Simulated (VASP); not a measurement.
# Gd (P6_3/mmc) in VASP: further runs

The runs below take Gd through single point, relaxation of cell and atoms, with LDA.

Program: VASP 6.6.1. These are calculated values, not measurements. Logs are shortened: lines on timing, memory, paths and dates and some standing lists are left out, and cuts for length are marked.

**1. The cell of the first run**

It takes space group P6_3/mmc (No. 194, hexagonal). Conventional cell: a = 3.484 Å, b = 3.484 Å, c = 5.587 Å, α = 90.00°, β = 90.00°, γ = 120.00°. Within 4.5 Å of Gd (site symmetry -6m2) lie 12 Gd at 3.44 to 3.48 Å.

**2. Single point, LDA, collinear spin, ferromagnetic start**

Input file INCAR:

```
SYSTEM = Gd
  PREC = Accurate
  ENCUT = 520
  EDIFF = 1E-7
  ISMEAR = 1
  SIGMA = 0.6
  LREAL = .FALSE.
  LASPH = .TRUE.
  NELM = 150
  ALGO = Normal
  ISIF = 2
  LWAVE = .FALSE.
  LCHARG = .FALSE.
  ISPIN = 2
  MAGMOM = 7.214 7.214
  LORBIT = 11
  LMAXMIX = 6
  GGA = CA
  NBANDS = 29
```

Input file KPOINTS:

```
regular mesh
0
G
  10 10 6
  0 0 0
```

Input file POSCAR:

```
Gd
1.0
    3.4841536640      0.0000000000      0.0000000000
   -1.7420768320      3.0173655837      0.0000000000
    0.0000000000      0.0000000000      5.5867162136
Gd
2
Direct
    0.3333333333      0.6666666667      0.2500000000
    0.6666666667      0.3333333333      0.7500000000
```

Potentials or basis: VASP PAW PBE potentials, release 64 (Gd).

The run is started by

```bash
$ cat potpaw_PBE.64/Gd/POTCAR > POTCAR
$ mpirun -np 1 vasp_std > vasp.out
```

OUTCAR:

```text
SYSTEM = Gd
   PREC = Accurate
   ENCUT = 520
   EDIFF = 1E-7
   ISMEAR = 1
   LREAL = .FALSE.
   LASPH = .TRUE.
   NELM = 150
   ISIF = 2
   ISPIN = 2
   LORBIT = 11
   GGA = CA

 ion  position               nearest neighbor table
   1  0.333  0.667  0.250-   2 3.44   2 3.44   2 3.44   2 3.44   2 3.44   2 3.44
   2  0.667  0.333  0.750-   1 3.44   1 3.44   1 3.44   1 3.44   1 3.44   1 3.44

  LATTYP: Found a hexagonal cell.
 ALAT       =     3.4841536640
 C/A-ratio  =     1.6034643567

  Lattice vectors:

 A1 = (   3.4841536640,   0.0000000000,   0.0000000000)
 A2 = (  -1.7420768320,   3.0173655837,   0.0000000000)
 A3 = (   0.0000000000,   0.0000000000,   5.5867162136)

Analysis of symmetry for initial positions (statically):
=====================================================================
 Subroutine PRICEL returns:
 Original cell was already a primitive cell.

 Routine SETGRP: Setting up the symmetry group for a
 hexagonal supercell.

 Subroutine GETGRP returns: Found 24 space group operations
 (whereof 12 operations were pure point group operations)
 out of a pool of 24 trial point group operations.

The static configuration has the point symmetry D_3d.
 The point group associated with its full space group is D_6h.

Analysis of symmetry for dynamics (positions and initial velocities):
=====================================================================
 Subroutine PRICEL returns:
 Original cell was already a primitive cell.

 Routine SETGRP: Setting up the symmetry group for a
 hexagonal supercell.

 Subroutine GETGRP returns: Found 24 space group operations
 (whereof 12 operations were pure point group operations)
 out of a pool of 24 trial point group operations.

The dynamic configuration has the point symmetry D_3d.
 The point group associated with its full space group is D_6h.

Analysis of structural, dynamic, and magnetic symmetry:
=====================================================================
 Subroutine PRICEL returns:
 Original cell was already a primitive cell.

 Routine SETGRP: Setting up the symmetry group for a
 hexagonal supercell.

 Subroutine GETGRP returns: Found 24 space group operations
 (whereof 12 operations were pure point group operations)
 out of a pool of 24 trial point group operations.

The overall configuration has the point symmetry D_3d.
 The point group associated with its full space group is D_6h.

 Subroutine INISYM returns: Found 24 space group operations
 (whereof 12 operations are pure point group operations),
 and found     1 'primitive' translations

----------------------------------------------------------------------------------------

                                     Primitive cell

  volume of cell :      58.7330

  direct lattice vectors                    reciprocal lattice vectors
     3.484153664  0.000000000  0.000000000     0.287013748  0.165707464  0.000000000
    -1.742076832  3.017365584  0.000000000     0.000000000  0.331414929  0.000000000
     0.000000000  0.000000000  5.586716214     0.000000000  0.000000000  0.178996026

  length of vectors
     3.484153664  3.484153664  5.586716214     0.331414929  0.331414929  0.178996026

  position of ions in fractional coordinates (direct lattice)
     0.333333333  0.666666667  0.250000000
     0.666666667  0.333333333  0.750000000

  ion indices of the primitive-cell ions
   primitive index   ion index
                 1           1
                 2           2

----------------------------------------------------------------------------------------

 KPOINTS: regular mesh

Automatic generation of k-mesh.
 Grid dimensions read from file:
 generate k-points for:   10   10    6

 Generating k-lattice:

  Cartesian coordinates                     Fractional coordinates (reciprocal lattice)
     0.028701375  0.016570746  0.000000000     0.100000000  0.000000000  0.000000000
     0.000000000  0.033141493  0.000000000     0.000000000  0.100000000  0.000000000
     0.000000000  0.000000000  0.029832671     0.000000000  0.000000000  0.166666667

  Length of vectors
     0.033141493  0.033141493  0.029832671

  Shift w.r.t. Gamma in fractional coordinates (k-lattice)
     0.000000000  0.000000000  0.000000000

 Subroutine IBZKPT returns following result:
 ===========================================

 Found     56 irreducible k-points:

 Following reciprocal coordinates:
            Coordinates               Weight
  0.000000  0.000000  0.000000      1.000000
  0.100000  0.000000  0.000000      6.000000
  0.200000  0.000000  0.000000      6.000000
  0.300000  0.000000  0.000000      6.000000
  0.400000  0.000000  0.000000      6.000000
  0.500000  0.000000  0.000000      3.000000
[... 16 lines left out ...]
  0.300000  0.100000  0.166667     24.000000
  0.400000  0.100000  0.166667     24.000000
 [... further k-points ...]
   k-points           NKPTS =     56   k-points in BZ     NKDIM =     56   number of bands    NBANDS=     29
   number of dos      NEDOS =    301   number of ions     NIONS =      2
   total plane-waves  NPLWV =  32928
   dimension x,y,z NGX =    28 NGY =   28 NGZ =   42
   dimension x,y,z NGXF=    56 NGYF=   56 NGZF=   84
   ions per type =               2
   NGX,Y,Z   is equivalent  to a cutoff of  13.36, 13.36, 12.50 a.u.
   NGXF,Y,Z  is equivalent  to a cutoff of  26.72, 26.72, 25.00 a.u.
 SYSTEM =  Gd
   PREC   = accura    normal or accurate (medium, high low for compatibility)
   ISTART =      0    job   : 0-new  1-cont  2-samecut
   ICHARG =      2    charge: 1-file 2-atom 10-const
   ISPIN  =      2    spin polarized calculation?
   LNONCOLLINEAR =      F non collinear calculations
   LSORBIT =      F    spin-orbit coupling
   LASPH  =      T    aspherical Exc in radial PAW
   ENCUT  =  520.0 eV  38.22 Ry    6.18 a.u.   6.48  6.48 10.39*2*pi/ulx,y,z
   NELM   =    150;   NELMIN=  2; NELMDL= -5     # of ELM steps
   EDIFF  = 0.1E-06   stopping-criterion for ELM
   LREAL  =      F    real-space projection
   EDIFFG = 0.1E-05   stopping-criterion for IOM
   NSW    =      0    number of steps for IOM
   IBRION =     -1    ionic relax: 0-MD 1-quasi-New 2-CG
   NFREE  =      0    steps in history (QN), initial steepest desc. (CG)
   ISIF   =      2    stress and relaxation
   ISYM   =      2    0-nonsym 1-usesym 2-fastsym
   POTIM  = 0.5000    time-step for ionic-motion
   TEBEG  =    0.0;   TEEND  =   0.0 temperature during run
   PSTRESS=    0.0 pullay stress
   NELECT =      36.0000    total number of electrons
   NUPDOWN=      -1.0000    fix difference up-down
   EMIN   =  10.00;   EMAX   =-10.00  energy-range for DOS
   EFERMI =   0.00;   METHOD = LEGACY
   ISMEAR =     1;   SIGMA  =   0.60  broadening in eV -4-tet -1-fermi 0-gaus
   EFERMI_NEDOS =   21; number of points for ismear=-14 and -15
   IALGO  =     38    algorithm
   IMIX   =      4    mixing-type and parameters
     AMIX     =   0.40;   BMIX     =  1.00
     AMIX_MAG =   1.60;   BMIX_MAG =  1.00
  volume/ion in A,a.u.               =      29.37       198.17
  Fermi-wavevector in a.u.,A,eV,Ry     =   1.390641  2.627931 26.312070  1.933883
  Thomas-Fermi vector in A             =   2.514557
   LORBIT       =     11    0 simple, 1 ext, 2 COOP (PROOUT), +10 PAW based schemes
   GGA     = CA    functional components
   LHFCALC =     F    Hartree Fock is set to
   AEXX    =    0.0000 exact exchange contribution
   IVDW    =     0    specifies the selected vdW correction
   LEPSILON=     F    determine dielectric tensor
   LRPA    =     F    only Hartree local field effects (RPA)
 spin polarized calculation
 Methfessel and Paxton  Order N= 1 SIGMA  =   0.60
  energy-cutoff  :      520.00
  volume of cell :       58.73
 maximum number of plane-waves:      1605
 NGX is ok and might be reduce to    28

 number of electron      35.9999989 magnetization      14.4759549

 Free energy of the ion-electron system (eV)
  ---------------------------------------------------
  ext. energy  EPLUGINS =         0.00000000
  ---------------------------------------------------
  free energy    TOTEN  =       -23.21204120 eV

  energy without entropy =      -23.42149782  energy(sigma->0) =      -23.28186007

 E-fermi :   3.2205     XC(G=0): -10.8011

 val. band max:        3.2147062597   @ k =   0.2000   0.1000   0.5000
 cond. band min:       3.2207802535   @ k =   0.2000   0.2000   0.1667
 fundamental gap:      0.0060739938
 Fermi energy:         3.2204561074

 spin component 1

 k-point     1 :       0.0000    0.0000    0.0000
  band No.  band energies     occupation
      1     -41.3537      1.00000
      2     -41.2364      1.00000
      3     -19.4838      1.00000
      4     -18.5824      1.00000
      5     -18.5824      1.00000
      6     -18.4331      1.00000
[... 21 lines left out ...]
     28       5.0233     -0.00009
     29       5.4721     -0.00000

 k-point     2 :       0.1000    0.0000    0.0000
  band No.  band energies     occupation
      1     -41.3448      1.00000
      2     -41.2326      1.00000
      3     -19.4513      1.00000
      4     -18.6580      1.00000
      5     -18.6066      1.00000
      6     -18.5120      1.00000
[... 21 lines left out ...]
     28       5.1773     -0.00002
     29       5.3574     -0.00000

 k-point     3 :       0.2000    0.0000    0.0000
  band No.  band energies     occupation
      1     -41.3209      1.00000
      2     -41.2232      1.00000
      3     -19.3598      1.00000
      4     -18.8546      1.00000
      5     -18.7090      1.00000
      6     -18.6671      1.00000
[... 638 lines left out ...]
      5     -18.9834      1.00000
      6     -18.7843      1.00000
[... 21 lines left out ...]
     28       4.8968     -0.00028
     29       4.9985     -0.00011

 k-point    24 :       0.4000    0.1000    0.1667
  band No.  band energies     occupation
      1     -41.2448      1.00000
      2     -41.2113      1.00000
      3     -19.3565      1.00000
      4     -19.1978      1.00000
      5     -18.9518      1.00000
      6     -18.8191      1.00000
[... 21 lines left out ...]
     28       4.9903     -0.00012
     29       5.3311     -0.00000

 [... further k-points ...]

 spin component 2

 k-point     1 :       0.0000    0.0000    0.0000
  band No.  band energies     occupation
      1     -38.4951      1.00000
      2     -38.3504      1.00000
      3     -17.4942      1.00000
      4     -16.4044      1.00000
      5     -16.4044      1.00000
      6     -16.2291      1.00000
[... 21 lines left out ...]
     28       5.9265     -0.00000
     29       6.4591     -0.00000

 k-point     2 :       0.1000    0.0000    0.0000
  band No.  band energies     occupation
      1     -38.4841      1.00000
      2     -38.3457      1.00000
      3     -17.4554      1.00000
      4     -16.4972      1.00000
      5     -16.4339      1.00000
      6     -16.3260      1.00000
[... 21 lines left out ...]
     28       6.1631     -0.00000
     29       6.3521     -0.00000

 k-point     3 :       0.2000    0.0000    0.0000
  band No.  band energies     occupation
      1     -38.4546      1.00000
      2     -38.3340      1.00000
      3     -17.3459      1.00000
      4     -16.7373      1.00000
      5     -16.5653      1.00000
      6     -16.5069      1.00000
[... 638 lines left out ...]
      5     -16.8925      1.00000
      6     -16.6490      1.00000
[... 21 lines left out ...]
     28       5.8763     -0.00000
     29       5.9764     -0.00000

 k-point    24 :       0.4000    0.1000    0.1667
  band No.  band energies     occupation
      1     -38.3604      1.00000
      2     -38.3191      1.00000
      3     -17.3413      1.00000
      4     -17.1489      1.00000
      5     -16.8549      1.00000
      6     -16.6909      1.00000
[... 21 lines left out ...]
     28       5.9699     -0.00000
     29       6.2825     -0.00000

 [... further k-points ...]
[... 5 lines left out ...]
  --------------------------------------------------------------------------------------
  -------------------------------------------------------------------------------------
  Total       -0.1914097     -0.1914097     -0.3043084      0.0000000     -0.0000000     -0.0000000
  in kB       -5.2214686     -5.2214686     -8.3012349      0.0000000     -0.0000000     -0.0000000
  external PRESSURE =      -6.2480573 kB  Pullay stress =       0.0000000 kB

 VOLUME and BASIS-vectors are now :
 -----------------------------------------------------------------------------
  energy-cutoff  :      520.00
  volume of cell :       58.73
      direct lattice vectors                 reciprocal lattice vectors
     3.484153664  0.000000000  0.000000000     0.287013748  0.165707464  0.000000000
    -1.742076832  3.017365584  0.000000000     0.000000000  0.331414929  0.000000000
     0.000000000  0.000000000  5.586716214     0.000000000  0.000000000  0.178996026

 POSITION                                       TOTAL-FORCE (eV/Angst)
 -----------------------------------------------------------------------------------
     -0.00000      2.01158      1.39668        -0.000000      0.000000      0.000000
      1.74208      1.00579      4.19004         0.000000     -0.000000      0.000000
 -----------------------------------------------------------------------------------
    total drift:                                0.000000     -0.000000      0.000000

  FREE ENERGIE OF THE ION-ELECTRON SYSTEM (eV)
  ---------------------------------------------------
  free  energy   TOTEN  =       -23.2120412008 eV

  energy  without entropy=      -23.4214978221  energy(sigma->0) =      -23.28186007

 total charge

# of ion       s       p       d       f       tot
--------------------------------------------------
    1        2.079   5.521   0.631   7.021  15.253
    2        2.079   5.521   0.631   7.021  15.253
--------------------------------------------------
tot          4.159  11.041   1.262  14.043  30.505

 magnetization (x)

# of ion       s       p       d       f       tot
--------------------------------------------------
    1        0.005  -0.039   0.140   6.754   6.860
    2        0.005  -0.039   0.140   6.754   6.860
--------------------------------------------------
tot          0.011  -0.078   0.280  13.507  13.721
```

It took 10 min on 1 thread of AMD EPYC 7R43 (Zen 3), shared host; peak memory 0.24 GiB.

What came out:

* Free energy: -23.2120 eV
* Pressure: -0.6 GPa
* Net moment: 14.48 μB per cell
* Site moments: Gd +6.86 μB
* Valence electrons inside the program's atomic spheres: Gd 15.25

Stress tensor (GPa, compression positive):
```
-0.52  0.00  0.00
 0.00 -0.52  0.00
 0.00  0.00 -0.83
```

Caveat: so wide a smearing shifts energies and pressures; the PAW data sets were made with another functional, which shifts forces and pressure a little; spin-orbit coupling is left out, which moves the levels of the heavy elements; semilocal functionals describe open f shells poorly, which spoils levels, moments and volumes. The state reached can hang on the start; a lower one may exist.

[end of part 1 of 2]
